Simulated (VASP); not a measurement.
Runs of VASP 6.6.1 on MoSe. The structure is cubic, space group F-43m (No. 216). Conventional cell: a = 5.679 Å, b = 5.679 Å, c = 5.679 Å, α = 90.00°, β = 90.00°, γ = 90.00°. Within 3.2 Å of Mo (site symmetry -43m) lie 4 Se at 2.46 Å. Se (site symmetry -43m) has 4 Mo at 2.46 Å within 3.2 Å. 

| fixed moment (μB) | pressure (GPa) | moment (μB) |
| --- | --- | --- |
| 0.38 | -1.3 | 0.38 |
| 1.12 | 0.1 | 1.12 |
| 0.75 | -0.7 | 0.75 |
| - | -1.4 | (a) |
| 1.5 | (b) | 1.50 |

Alike in all rows: task single point; level PBE; potentials or basis VASP PAW PBE potentials, release 64 (Mo_sv, Se); spin collinear; cell as given; k mesh 12 × 12 × 12; cutoff (eV) 520; smearing gaussian 0.1 eV.

Estimate the missing entries.

(a) 0.22; (b) 1.2.

Caveats: the total moment is fixed, so each spin has its own Fermi level and the state may be an excited one (at least some runs); a moment this small can come from the mesh or the smearing (at least some runs).

Time and hardware: 5 timed runs behind this (PBE single point; inputs of 2 atoms) needed 1.8 to 2.7 min of wall time each (median 2 min), on one MPI rank of Intel Xeon Platinum 8488C (Sapphire Rapids). Launch command: `mpirun -np 1 vasp_std > vasp.out`. The hosts were shared with other jobs, which can slow a run.
